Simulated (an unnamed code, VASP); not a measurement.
**Two plane-wave programs on SiCl4**

```
CELL_PARAMETERS angstrom
6.29750 0.00000 0.00000
-3.14875 5.45380 0.00000
0.00000 0.00000 27.92588
ATOMIC_POSITIONS crystal
Si 0.19616 0.54067 0.71800
Cl 0.10333 0.51445 0.78847
Cl 0.52124 0.54780 0.71090
Cl 0.22728 0.85389 0.69000
Cl 0.92982 0.24616 0.68194
```

Alike in both runs: task single point; functional PBE; dispersion D3(BJ); k mesh 4 × 4 × 1; occupations gaussian, width 0.1 eV; no spin polarisation.

|  | VASP | unnamed code |
| --- | --- | --- |
| version | VASP 6.6.1 | unnamed code |
| potentials or method | VASP PAW PBE potentials, release 64 (Si, Cl) | scalar-relativistic, plane waves, PAW |
| plane-wave cutoff (eV) | 400 | 420 |
| valence electrons in the cell | 32 | 32 |

```tsv
	VASP	unnamed code	unnamed code less VASP
gap on the k mesh at the Fermi level (eV)	5.80	5.76	-0.041
rms of the force components (eV/Å)	0.048	0.031	-0.0169
```

Atom by atom the forces differ by 0.025 eV/Å (rms over components).

Cost of the runs:

- unnamed code: 5.6 s of wall time on 4 threads of an Arm Neoverse V1, started by `dft run input.yaml --threads 4 --pin off --max-ram 10240MiB --backend cpu --events-out ev --progress --plain --runs-dir out`.

Each run was timed once on a shared host, so it is rough. A time includes anything else that the run computed. The unnamed code was a development build.
